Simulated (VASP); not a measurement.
Here is a VASP 6.6.1 calculation.

Contents of POSCAR:

```
TiO
1.0
    0.0000000000      2.3051679817      2.3051679817
    2.3051679817      0.0000000000      2.3051679817
    2.3051679817      2.3051679817      0.0000000000
Ti O
1 1
Direct
    0.0000000000      0.0000000000      0.0000000000
    0.2500000000      0.2500000000      0.2500000000
```

File INCAR.step1:

```
SYSTEM = TiO
PREC = Accurate
ENCUT = 520
ISMEAR = 0
SIGMA = 0.1
LREAL = .FALSE.
LASPH = .TRUE.
NELM = 150
ISPIN = 2
MAGMOM = 0.2 -0.01
NUPDOWN = 0.25
LMAXMIX = 4
NBANDS = 20
GGA = PE
ALGO = Normal
EDIFF = 1E-4
LWAVE = .TRUE.
LCHARG = .FALSE.
```

The input INCAR.step2:

```
SYSTEM = TiO
PREC = Accurate
ENCUT = 520
EDIFF = 1E-6
ISMEAR = 0
SIGMA = 0.1
LREAL = .FALSE.
LASPH = .TRUE.
NELM = 150
ALGO = Normal
ISIF = 2
LWAVE = .FALSE.
LCHARG = .TRUE.
ISPIN = 2
MAGMOM = 0.2 -0.01
LORBIT = 11
NUPDOWN = 0.25
LMAXMIX = 4
METAGGA = R2SCAN
LMIXTAU = .TRUE.
LELF = .TRUE.
LVHAR = .TRUE.
NBANDS = 20
ISTART = 1
```

The input KPOINTS:

```
Automatic mesh
0
G
  16 16 16
  0 0 0
```

Potentials or basis: VASP PAW PBE potentials, release 64 (Ti_sv, O).

Command:

```bash
$ cat potpaw_PBE.64/Ti_sv/POTCAR potpaw_PBE.64/O/POTCAR > POTCAR
$ cp INCAR.step1 INCAR
$ mpirun -np 1 vasp_std > vasp.out
$ cp INCAR.step2 INCAR
$ mpirun -np 1 vasp_std > vasp.out
```

(1) Predict the pressure.

Results:

(1) 1.1 GPa.

Caveat: the PAW data sets were made with another functional, which shifts forces and pressure a little; the total moment is fixed, so each spin has its own Fermi level and the state may be an excited one.

Run time: the r2SCAN single point behind this (2 atoms in its input) took 2.1 min on one MPI rank of Intel Xeon 6975P-C (Granite Rapids). The host was shared, so the time is rough.
